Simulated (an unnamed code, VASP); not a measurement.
**LiMo3O4: VASP beside the unnamed code**

```
Li Mo O
1.0
     4.63227    0.00000    0.00000
     0.00000    4.63227    0.00000
     0.00000    0.00000    4.63227
Li Mo O
1 3 4
Direct
  0.00000 0.00000 0.00000
  0.50000 0.00000 0.00000
  0.00000 0.50000 0.00000
  0.00000 0.00000 0.50000
  0.23500 0.23500 0.23500
  0.23500 0.76500 0.76500
  0.76500 0.76500 0.23500
  0.76500 0.23500 0.76500
```

Alike in both runs: task single point; functional PBE; k mesh 4 × 4 × 4; occupations gaussian, width 0.1 eV; collinear spin.

```csv
,VASP,unnamed code
version,VASP 6.6.1,unnamed code
potentials or method,"VASP PAW PBE potentials, release 64 (Li_sv, Mo_sv, O)","scalar-relativistic, plane waves, PAW"
plane-wave cutoff (eV),520,420
valence electrons in the cell,69,69
```

|  | VASP | unnamed code | unnamed code less VASP |
| --- | --- | --- | --- |
| gap on the k mesh at the Fermi level (eV) | none | none | - |
| rms of the force components (eV/Å) | 0.566 | 0.543 | -0.0230 |
| net moment per atom (μB) | 0.14 | 0.14 | 0.000 |
| size of the moment on the site where the two differ most (μB) | 0.32 | 0.19 | -0.131 |

Site moments also hang on the region over which each program counts them. Atom by atom the forces differ by 0.023 eV/Å (rms over components). A gap of «none» marks a metal or a gap that the smearing closes.

Noted on VASP's run: the cutoff is under 1.25 times that of the potentials, so the pressure is a little rough.

Time and hardware:

- unnamed code: 13 s of wall time on 1 thread of an Arm Neoverse V2, started by `dft run input.yaml --threads 1 --pin off --max-ram 2560MiB --backend cpu --events-out ev --progress --plain --runs-dir out`.

Each run was timed once on a shared host, so it is rough. A run may also have computed things that aren't shown. The unnamed code was a development build. These times show the scale of the cost.
